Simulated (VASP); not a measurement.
# Pd (P4/mmm) in VASP: further runs, part 2 of 3

VASP 6.6.1. The steps go on from the part before.

### 3 Electric field gradients, PBE, collinear spin, zero start

Contents of INCAR:

```
ALGO = Normal
EDIFF = 1E-8
ENCUT = 400
GGA = PE
GGA_COMPAT = False
ISIF = 2
ISMEAR = -1
ISPIN = 2
LASPH = True
LCHARG = False
LEFG = True
LMAXMIX = 4
LORBIT = 11
LREAL = False
LWAVE = False
MAGMOM = 0
NBANDS = 15
NELM = 200
PREC = Accurate
SIGMA = 0.03
```

Contents of KPOINTS:

```
Automatic mesh
0
Gamma
  13 13 13
  0.5 0.5 0.5
```

Contents of POSCAR:

```
Pd
1.0
    2.6394352766      0.0000000000      0.0000000000
    0.0000000000      2.6394352766      0.0000000000
    0.0000000000      0.0000000000      2.5606494632
Pd
1
Direct
    0.0000000000      0.0000000000      0.0000000000
```

Potentials or basis: VASP PAW PBE potentials, release 64 (Pd).

Started as:

```
cat potpaw_PBE.64/Pd/POTCAR > POTCAR
mpirun -np 1 vasp_std > vasp.out
```

OUTCAR:

```text
EDIFF = 1E-8
   ENCUT = 400
   GGA = PE
   ISIF = 2
   ISMEAR = -1
   ISPIN = 2
   LASPH = True
   LORBIT = 11
   LREAL = False
   NELM = 200
   PREC = Accurate

 ion  position               nearest neighbor table
   1  0.000  0.000  0.000-

  LATTYP: Found a simple tetragonal cell.
 ALAT       =     2.6394352766
 C/A-ratio  =     0.9701505037

  Lattice vectors:

 A1 = (   2.6394352766,   0.0000000000,   0.0000000000)
 A2 = (   0.0000000000,   2.6394352766,   0.0000000000)
 A3 = (   0.0000000000,   0.0000000000,   2.5606494632)

Analysis of symmetry for initial positions (statically):
=====================================================================
 Subroutine PRICEL returns:
 Original cell was already a primitive cell.

 Routine SETGRP: Setting up the symmetry group for a
 simple tetragonal supercell.

 Subroutine GETGRP returns: Found 16 space group operations
 (whereof 16 operations were pure point group operations)
 out of a pool of 16 trial point group operations.

The static configuration has the point symmetry D_4h.

Analysis of symmetry for dynamics (positions and initial velocities):
=====================================================================
 Subroutine PRICEL returns:
 Original cell was already a primitive cell.

 Routine SETGRP: Setting up the symmetry group for a
 simple tetragonal supercell.

 Subroutine GETGRP returns: Found 16 space group operations
 (whereof 16 operations were pure point group operations)
 out of a pool of 16 trial point group operations.

The dynamic configuration has the point symmetry D_4h.

Analysis of structural, dynamic, and magnetic symmetry:
=====================================================================
 Subroutine PRICEL returns:
 Original cell was already a primitive cell.

 Routine SETGRP: Setting up the symmetry group for a
 simple tetragonal supercell.

 Subroutine GETGRP returns: Found 16 space group operations
 (whereof 16 operations were pure point group operations)
 out of a pool of 16 trial point group operations.

The overall configuration has the point symmetry D_4h.

 Subroutine INISYM returns: Found 16 space group operations
 (whereof 16 operations are pure point group operations),
 and found     1 'primitive' translations

----------------------------------------------------------------------------------------

                                     Primitive cell

  volume of cell :      17.8391

  direct lattice vectors                    reciprocal lattice vectors
     2.639435277  0.000000000  0.000000000     0.378868923  0.000000000  0.000000000
     0.000000000  2.639435277  0.000000000     0.000000000  0.378868923  0.000000000
     0.000000000  0.000000000  2.560649463     0.000000000  0.000000000  0.390525925

  length of vectors
     2.639435277  2.639435277  2.560649463     0.378868923  0.378868923  0.390525925

  position of ions in fractional coordinates (direct lattice)
     0.000000000  0.000000000  0.000000000

  ion indices of the primitive-cell ions
   primitive index   ion index
                 1           1

[... 119 lines left out ...]
  energy without entropy =       -4.69155234  energy(sigma->0) =       -4.69484466

 E-fermi :   7.1374     XC(G=0): -11.8977

 val. band max:        7.1328754051   @ k =   0.5000   0.5000   0.3462
 cond. band min:       7.1374804156   @ k =   0.5000   0.1154   0.0385
 fundamental gap:      0.0046050104
 Fermi energy:         7.1373920133

 spin component 1

 k-point     1 :       0.0385    0.0385    0.0385
  band No.  band energies     occupation
      1       1.3590      1.00000
      2       2.6622      1.00000
      3       2.8603      1.00000
      4       7.0513      0.94639
      5       7.1581      0.33390
      6       7.1641      0.29137
      7      22.9384      0.00000
      8      22.9887      0.00000
      9      24.2033      0.00000
     10      29.7177      0.00000
     11      29.9769      0.00000
     12      31.0753      0.00000
     13      34.2325      0.00000
     14      36.8950      0.00000
[... 403 lines left out ...]
      4       6.2337      1.00000
      5       6.6944      1.00000
      6      10.0070      0.00000
      7      13.7164      0.00000
      8      19.4448      0.00000
      9      22.2143      0.00000
     10      29.5785      0.00000
     11      31.9383      0.00000
     12      33.0769      0.00000
     13      34.1248      0.00000
     14      35.9864      0.00000
     15      38.6880      0.00000

 [... further k-points ...]

 spin component 2

 k-point     1 :       0.0385    0.0385    0.0385
  band No.  band energies     occupation
      1       1.3590      1.00000
      2       2.6622      1.00000
      3       2.8603      1.00000
      4       7.0513      0.94639
      5       7.1581      0.33390
      6       7.1641      0.29137
      7      22.9384      0.00000
      8      22.9887      0.00000
      9      24.2033      0.00000
     10      29.7177      0.00000
     11      29.9769      0.00000
     12      31.0753      0.00000
     13      34.2325      0.00000
     14      36.8950      0.00000
[... 403 lines left out ...]
      4       6.2337      1.00000
      5       6.6944      1.00000
      6      10.0070      0.00000
      7      13.7164      0.00000
      8      19.4448      0.00000
      9      22.2143      0.00000
     10      29.5785      0.00000
     11      31.9383      0.00000
     12      33.0769      0.00000
     13      34.1248      0.00000
     14      35.9864      0.00000
     15      38.6880      0.00000

 [... further k-points ...]

------------------------ aborting loop because EDIFF is reached ----------------------------------------

  FORCE on cell =-STRESS in cart. coord.  units (eV):
  Direction    XX          YY          ZZ          XY          YZ          ZX
  --------------------------------------------------------------------------------------
  -------------------------------------------------------------------------------------
  Total       -0.2989543     -0.2989543      0.5612326      0.0000000     -0.0000000      0.0000000
  in kB      -26.8499331    -26.8499331     50.4058936      0.0000000     -0.0000000      0.0000000
  external PRESSURE =      -1.0979909 kB  Pullay stress =       0.0000000 kB

 VOLUME and BASIS-vectors are now :
 -----------------------------------------------------------------------------
  energy-cutoff  :      400.00
  volume of cell :       17.84
      direct lattice vectors                 reciprocal lattice vectors
     2.639435277  0.000000000  0.000000000     0.378868923  0.000000000  0.000000000
     0.000000000  2.639435277  0.000000000     0.000000000  0.378868923  0.000000000
     0.000000000  0.000000000  2.560649463     0.000000000  0.000000000  0.390525925

 POSITION                                       TOTAL-FORCE (eV/Angst)
 -----------------------------------------------------------------------------------
      0.00000      0.00000      0.00000         0.000000      0.000000      0.000000
 -----------------------------------------------------------------------------------
    total drift:                                0.000000      0.000000      0.000000

  FREE ENERGIE OF THE ION-ELECTRON SYSTEM (eV)
  ---------------------------------------------------
  free  energy   TOTEN  =        -4.6981369724 eV

  energy  without entropy=       -4.6915523401  energy(sigma->0) =       -4.69484466

 Electric field gradients (V/A^2)
---------------------------------------------------------------------
 ion       V_xx      V_yy      V_zz      V_xy      V_xz      V_yz
---------------------------------------------------------------------
   1      -5.042    -5.042    10.085    -0.000     0.000    -0.000
---------------------------------------------------------------------

 Electric field gradients after diagonalization (V/A^2)
 (convention: |V_zz| > |V_xx| > |V_yy|)
----------------------------------------------------------------------
 ion       V_xx      V_yy      V_zz     asymmetry (V_yy - V_xx)/ V_zz
----------------------------------------------------------------------
   1      -5.042    -5.042    10.085       0.000
----------------------------------------------------------------------

           NMR quadrupolar parameters

 Cq : quadrupolar parameter    Cq=e*Q*V_zz/h
 eta: asymmetry parameters     (V_yy - V_xx)/ V_zz
 Q  : nuclear electric quadrupole moment in mb (millibarn)
----------------------------------------------------------------------
 ion       Cq(MHz)       eta       Q (mb)
----------------------------------------------------------------------
   1       0.024       0.000       1.000
----------------------------------------------------------------------

 total charge

# of ion       s       p       d       tot
------------------------------------------
    1        0.484   0.332   8.529   9.345

 magnetization (x)

# of ion       s       p       d       tot
------------------------------------------
    1       -0.000  -0.000   0.000   0.000
```

stdout:

```text
POSCAR found type information on POSCAR Pd
 POSCAR found :  1 types and       1 ions
 scaLAPACK will be used
 LDA part: xc-table for (Slater+PW92), standard interpolation
 POSCAR, INCAR and KPOINTS ok, starting setup
 FFT: planning ... GRIDC
 FFT: planning ... GRID_SOFT
 FFT: planning ... GRID
 WAVECAR not read
 entering main loop
ion   1
```

Wall time 58 s (1 thread of Intel Xeon 8481C, shared host); peak memory 0.16 GiB.

Results:

```yaml
Free_energy: -4.6981 eV
Pressure: -0.1 GPa
Band_gap_on_the_k_mesh: zero (filled and empty bands overlap)
Net_moment: 0.00 μB per cell
Largest_electric_field_gradient_by_atom: Pd +10.1 V/Å²
Valence_electrons_inside_the_program's_atomic_spheres: Pd 9.35
```

Stress tensor (GPa, compression positive):
```
-2.68  0.00  0.00
 0.00 -2.68  0.00
 0.00  0.00  5.04
```

Electric field gradients, principal values (V/Å²):
```csv
atom,least,middle,greatest (by size)
1 Pd,-5.042,-5.042,10.085
```

Caveat: the stress differs along the axes, from -3 to 5 GPa; without QUAD_EFG the Cq values of the log hold for a quadrupole moment of 1 mb, not for the nuclei.

### 4 Electric field gradients, PBE

Contents of INCAR:

```
PREC = Accurate
ENCUT = 400
EDIFF = 1E-8
ISMEAR = -1
SIGMA = 0.03
LREAL = False
LASPH = True
NELM = 120
ALGO = Normal
ISIF = 2
LWAVE = False
LCHARG = False
GGA = PE
LEFG = True
ISYM = 0
NBANDS = 11
GGA_COMPAT = False
```

Contents of KPOINTS:

```
regular mesh
0
Gamma
  13 13 13
```

Contents of POSCAR:

```
Pd
1.0
    2.6260709615      0.0000000000      0.0000000000
    0.0000000000      2.6260709615      0.0000000000
    0.0000000000      0.0000000000      2.5867785394
Pd
1
Direct
    0.0000000000      0.0000000000      0.0000000000
```

Potentials or basis: VASP PAW PBE potentials, release 64 (Pd).

Started as:

```
cat potpaw_PBE.64/Pd/POTCAR > POTCAR
mpirun -np 1 vasp_std > vasp.out
```

OUTCAR:

```text
PREC = Accurate
   ENCUT = 400
   EDIFF = 1E-8
   ISMEAR = -1
   LREAL = False
   LASPH = True
   NELM = 120
   ISIF = 2
   GGA = PE
   ISYM = 0

 ion  position               nearest neighbor table
   1  0.000  0.000  0.000-

IMPORTANT INFORMATION: All symmetrisations will be switched off!
NOSYMM: (Re-)initialisation of all symmetry stuff for point group C_1.

----------------------------------------------------------------------------------------

                                     Primitive cell

  volume of cell :      17.8391

  direct lattice vectors                    reciprocal lattice vectors
     2.626070961  0.000000000  0.000000000     0.380797021  0.000000000  0.000000000
     0.000000000  2.626070961  0.000000000     0.000000000  0.380797021  0.000000000
     0.000000000  0.000000000  2.586778539     0.000000000  0.000000000  0.386581219

  length of vectors
[... 484 lines left out ...]

 VOLUME and BASIS-vectors are now :
 -----------------------------------------------------------------------------
  energy-cutoff  :      400.00
  volume of cell :       17.84
      direct lattice vectors                 reciprocal lattice vectors
     2.626070961  0.000000000  0.000000000     0.380797021  0.000000000  0.000000000
     0.000000000  2.626070961  0.000000000     0.000000000  0.380797021  0.000000000
     0.000000000  0.000000000  2.586778539     0.000000000  0.000000000  0.386581219

 POSITION                                       TOTAL-FORCE (eV/Angst)
 -----------------------------------------------------------------------------------
      0.00000      0.00000      0.00000        -0.000000      0.000000     -0.000000
 -----------------------------------------------------------------------------------
    total drift:                               -0.000000      0.000000     -0.000000

  FREE ENERGIE OF THE ION-ELECTRON SYSTEM (eV)
  ---------------------------------------------------
  free  energy   TOTEN  =        -4.7145569860 eV

  energy  without entropy=       -4.7100263998  energy(sigma->0) =       -4.71229169

 Electric field gradients (V/A^2)
---------------------------------------------------------------------
 ion       V_xx      V_yy      V_zz      V_xy      V_xz      V_yz
---------------------------------------------------------------------
   1      -1.586    -1.586     3.171     0.000    -0.000     0.000
---------------------------------------------------------------------

 Electric field gradients after diagonalization (V/A^2)
 (convention: |V_zz| > |V_xx| > |V_yy|)
----------------------------------------------------------------------
 ion       V_xx      V_yy      V_zz     asymmetry (V_yy - V_xx)/ V_zz
----------------------------------------------------------------------
   1      -1.586    -1.586     3.171       0.000
----------------------------------------------------------------------

           NMR quadrupolar parameters

 Cq : quadrupolar parameter    Cq=e*Q*V_zz/h
 eta: asymmetry parameters     (V_yy - V_xx)/ V_zz
 Q  : nuclear electric quadrupole moment in mb (millibarn)
----------------------------------------------------------------------
 ion       Cq(MHz)       eta       Q (mb)
----------------------------------------------------------------------
   1       0.008       0.000       1.000
----------------------------------------------------------------------
```

OSZICAR:

```text
N       E                     dE             d eps       ncg     rms          rms(c)
DAV:   1     0.346119859829E+02    0.34612E+02   -0.42752E+03 24584   0.659E+02
DAV:   2    -0.439441536884E+01   -0.39006E+02   -0.37525E+02 27583   0.155E+02
DAV:   3    -0.487333231620E+01   -0.47892E+00   -0.47719E+00 28683   0.184E+01
DAV:   4    -0.487653915904E+01   -0.32068E-02   -0.32065E-02 28593   0.157E+00
DAV:   5    -0.487659059376E+01   -0.51435E-04   -0.51434E-04 31122   0.176E-01    0.533E+00
DAV:   6    -0.472003125493E+01    0.15656E+00   -0.66750E-01 27124   0.658E+00    0.275E+00
DAV:   7    -0.471606192426E+01    0.39693E-02   -0.23735E-03 29597   0.485E-01    0.152E+00
DAV:   8    -0.471454973425E+01    0.15122E-02   -0.11330E-03 27331   0.243E-01    0.237E-02
DAV:   9    -0.471455494982E+01   -0.52156E-05   -0.88526E-06 37042   0.226E-02    0.925E-03
DAV:  10    -0.471455710093E+01   -0.21511E-05   -0.10641E-06 28333   0.911E-03    0.125E-03
DAV:  11    -0.471455697265E+01    0.12828E-06   -0.38984E-08 30195   0.151E-03    0.426E-04
DAV:  12    -0.471455698817E+01   -0.15519E-07   -0.49896E-09 18370   0.654E-04    0.128E-04
DAV:  13    -0.471455698599E+01    0.21809E-08   -0.88419E-10 14972   0.227E-04
   1 F= -.47145570E+01 E0= -.47122917E+01  d E =-.453059E-02
```

stdout:

```text
POSCAR found type information on POSCAR Pd
 POSCAR found :  1 types and       1 ions
 scaLAPACK will be used
 LDA part: xc-table for (Slater+PW92), standard interpolation
 POSCAR, INCAR and KPOINTS ok, starting setup
 FFT: planning ... GRIDC
 FFT: planning ... GRID_SOFT
 FFT: planning ... GRID
 WAVECAR not read
 entering main loop
ion   1
```

Wall time 66 s (1 thread of Intel Xeon 8481C, shared host); peak memory 0.25 GiB.

Results:

```yaml
Free_energy: -4.7146 eV
Pressure: -0.7 GPa
Band_gap_on_the_k_mesh: zero (bands 5 and 6 overlap by 1.72 eV)
Largest_electric_field_gradient_by_atom: Pd +3.2 V/Å²
```

Electric field gradients, principal values (V/Å²):
```csv
atom,least,middle,greatest (by size)
1 Pd,-1.586,-1.586,3.171
```

Caveat: without QUAD_EFG the Cq values of the log hold for a quadrupole moment of 1 mb, not for the nuclei.

(Part 2 of 3 ends here.)
